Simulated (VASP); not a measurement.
Write the native input for VASP 6.6.1 that does the following.

```
Task                   : single point
Functional             : PBE
Potentials or basis    : VASP PAW PBE potentials, release 64 (Al)
Cutoff                 : 500 eV
k mesh                 : 3 × 3 × 3, shifted
Occupations            : fermi-dirac, width 0.1 eV
Spin                   : no spin polarisation
Dipole correction      : no
Further INCAR settings : ALGO = Normal; EDIFF = 1e-06; NBANDS = 20
```

The structure of Al lies in POSCAR:

```
Al
1.0
    0.0000000000      4.0400000000      4.0400000000
    4.0400000000      0.0000000000      4.0400000000
    4.0400000000      4.0400000000      0.0000000000
Al
7
Direct
    0.9990374700      0.9869584761      0.4994608559
    0.0158570005      0.4826432706      0.0275793293
    0.0243611982      0.4953975638      0.4977846021
    0.4926605174      0.0174306066      0.9939254204
    0.4747342555      0.0246320536      0.5014928396
    0.4905960430      0.4741165018      0.9869999783
    0.4964666340      0.5211484203      0.4816824793
```

The input as run:

INCAR

```
PREC = Accurate
ENCUT = 500
EDIFF = 1E-6
ISMEAR = -1
SIGMA = 0.1
LREAL = F
LASPH = T
NELM = 120
ALGO = Normal
ISIF = 2
LWAVE = F
LCHARG = F
GGA = PE
NBANDS = 20
GGA_COMPAT = F
```

KPOINTS

```
Automatic mesh
0
Gamma
  3 3 3
  0.5 0.5 0.5
```

Potentials or basis: VASP PAW PBE potentials, release 64 (Al).

Launch:

```console
$ cat potpaw_PBE.64/Al/POTCAR > POTCAR
$ mpirun -np 1 vasp_std > vasp.out
```

It gave:

```yaml
Pressure: -0.6 GPa
Largest_force: 1.573 eV/Å
Band_gap_on_the_k_mesh: zero (an odd number of electrons rules out a gap without spin polarisation)
```

Caveat: the k points lie up to 0.45 Å⁻¹ apart, too coarse for converged energies and pressures of a metal; forces of over 1 eV/Å act on the atoms, so gaps and moduli don't describe the material at rest.

It took 2.3 min on 1 thread of Intel(R) Xeon(R) Processor (Emerald Rapids) (shared host), peak memory 0.3 GiB.
